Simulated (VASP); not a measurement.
Input of a VASP 6.6.1 run:

Contents of INCAR:

```
PREC = Accurate
ENCUT = 400
EDIFF = 1E-6
ISMEAR = 0
SIGMA = 0.03
LREAL = False
LASPH = True
NELM = 120
ALGO = Normal
ISIF = 2
LWAVE = False
LCHARG = False
LDIPOL = True
IDIPOL = 3
DIPOL = 0.5 0.5 0.286
GGA = PE
IVDW = 12
NBANDS = 18
GGA_COMPAT = False
NELMDL = -8
```

The input KPOINTS:

```
Automatic mesh
0
Gamma
  12 12 1
```

File POSCAR:

```
PtSe2
1.0
    3.7069206281      0.0000000000      0.0000000000
   -1.8534603140      3.2102874337      0.0000000000
    0.0000000000      0.0000000000     29.0400000030
Se Pt
2 1
Direct
    0.3333333333      0.6666666667      0.2405458495
    0.6666666667      0.3333333333      0.3317682000
    0.0000000000      0.0000000000      0.2861570248
```

Potentials or basis: VASP PAW PBE potentials, release 64 (Se, Pt).

Run with:

```console
$ cat potpaw_PBE.64/Se/POTCAR potpaw_PBE.64/Pt/POTCAR > POTCAR
$ mpirun -np 1 vasp_std > vasp.out
```

(1) Estimate the band gap on the k mesh.

(2) What does it give for the dispersion energy per atom?

## Answers

(1) 1.37 eV (least direct gap 1.66 eV).

(2) -0.299 eV.

Caveat: spin-orbit coupling is left out, which moves the levels of the heavy elements.

Run time: the PBE+D3(BJ) single point behind this (3 atoms in its input) took 2.7 min of wall time on one MPI rank of Intel Xeon 8481C. The host was shared, so the time is rough.
